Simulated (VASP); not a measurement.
Input of a VASP 6.6.1 run:

The input INCAR:

```
PREC = Accurate
ENCUT = 500
EDIFF = 1E-6
ISMEAR = 0
SIGMA = 0.15
LREAL = F
LASPH = T
NELM = 120
ALGO = Normal
ISIF = 2
LWAVE = F
LCHARG = T
GGA = PE
LELF = T
LVHAR = T
NBANDS = 18
GGA_COMPAT = F
```

The input KPOINTS:

```
Automatic mesh
0
Gamma
  12 12 12
```

POSCAR

```
BiTe
1.0
    2.4227077728      1.3987509848      3.3172919545
   -2.4227077728      1.3987509848      3.3172919545
    0.0000000000     -2.7975019696      3.3172919545
Bi Te
1 1
Direct
    0.5000000000      0.5000000000      0.5000000000
   -0.0301450705     -0.0301450705     -0.0301450705
```

Potentials or basis: VASP PAW PBE potentials, release 64 (Bi_d, Te).

Launch:

```console
$ cat potpaw_PBE.64/Bi_d/POTCAR potpaw_PBE.64/Te/POTCAR > POTCAR
$ mpirun -np 1 vasp_std > vasp.out
```

Q: Predict the band gap on the k mesh.

A: Zero (an odd number of electrons rules out a gap without spin polarisation).

Q: What does it give for the pressure?

A: 0.9 GPa.

Q: Predict the largest force.

A: 0.419 eV/Å.

Forces on the atoms (eV/Å):
```
Bi   0.000  0.000 -0.419
Te   0.000  0.000  0.419
```

Caveat: the cell differs from its parent crystal (atom 2 (Te) moved by (+0.000, -0.300) A along [1 1 0] and z); spin-orbit coupling is left out, which moves the levels of the heavy elements; an odd number of electrons without spin polarisation forces a metal; a magnetic or distorted state may lie lower.

Run time: the PBE single point behind this (2 atoms in its input) took 1.8 min of wall time on one MPI rank of Intel Xeon (Emerald Rapids). The host was shared with other jobs.
